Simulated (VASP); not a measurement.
A run of VASP 6.6.1 is set up as follows.

File INCAR:

```
  PREC = Accurate
  ENCUT = 400
  EDIFF = 1E-8
  ISMEAR = -1
  SIGMA = 0.05
  LREAL = False
  LASPH = True
  NELM = 120
  ALGO = Normal
  ISIF = 2
  LWAVE = False
  LCHARG = False
  GGA = PE
  LEFG = True
  NBANDS = 13
  GGA_COMPAT = False
```

The input KPOINTS:

```
Automatic mesh
0
Gamma
  16 16 16
```

File POSCAR:

```
W
1.0
    0.0000000000      1.9879648432      2.0182384195
    1.9879648432      0.0000000000      2.0182384195
    1.9879648432      1.9879648432      0.0000000000
W
1
Direct
    0.0000000000      0.0000000000      0.0000000000
```

Potentials or basis: VASP PAW PBE potentials, release 64 (W_sv).

Launch:

```bash
$ cat potpaw_PBE.64/W_sv/POTCAR > POTCAR
$ mpirun -np 1 vasp_std > vasp.out
```

**Question.** Predict the band gap on the k mesh.

**Answer.** Zero (bands 7 and 8 overlap by 3.83 eV).

**Question.** Estimate the pressure.

**Answer.** 9.7 GPa.

Stress tensor (GPa, compression positive):
```
 8.10  0.00  0.00
 0.00  8.10  0.00
 0.00  0.00 13.02
```

Caveat: the cell differs from its parent crystal (x and y stretched by -1.5 %, z held); the cell stands under pressure; without QUAD_EFG the Cq values of the log hold for a quadrupole moment of 1 mb, not for the nuclei; spin-orbit coupling is left out, which moves the levels of the heavy elements.

Timing: the VASP run behind this needed 35 s on one MPI rank of Intel Xeon 8481C. The host was shared, so the time is rough.
